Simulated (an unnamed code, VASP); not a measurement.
# One calculation of C, two programs

```
CELL_PARAMETERS angstrom
1.20347 0.69482 3.34701
-1.20347 0.69482 3.34701
0.00000 -1.38964 3.34701
ATOMIC_POSITIONS crystal
C 0.16400 0.16400 0.16400
C 0.83600 0.83600 0.83600
```

Change from the starting cell: equal xx and yy strain of -2 %, PAW files.

Alike in both runs: task electric field gradients; functional PBEsol; k mesh 17 × 17 × 17; occupations fermi-dirac, width 0.03 eV; no spin polarisation.

|  | VASP | unnamed code |
| --- | --- | --- |
| version | VASP 6.6.1 | unnamed code |
| potentials or method | VASP PAW PBE potentials, release 64 (C) | PAW with the unnamed code's default frozen-core files, scalar-relativistic |
| plane-wave cutoff (eV) | 520 | 420 |
| valence electrons in the cell | 8 | 8 |

|  | VASP | unnamed code | unnamed code less VASP |
| --- | --- | --- | --- |
| pressure (GPa) | 20.6 | 19.8 | -0.74 |
| traceless stress, the component that is largest in VASP (GPa) | -19.78 | -18.98 | +0.807 |
| rms of the force components (eV/Å) | 0.495 | 0.497 | +0.0023 |
| size of Vzz on the site where it differs most (V/Å²) | 35.5 | 27.5 | -7.93 |

VASP's potentials were made for PBE, not for PBEsol. Atom by atom the forces differ by 0.002 eV/Å (rms over components).

Cost of the runs:

- unnamed code: 2.2 s of wall time on 1 thread of an Intel Xeon 6975P-C (Granite Rapids), started by `dft run input.yaml --threads 1 --pin off --max-ram 3072MiB --backend cpu --events-out ev --progress --plain --runs-dir out`.

Each run was timed once on a host shared with other jobs, which can slow it. A time includes anything else that the run computed. The unnamed code was a development build. These times show the scale of the cost.
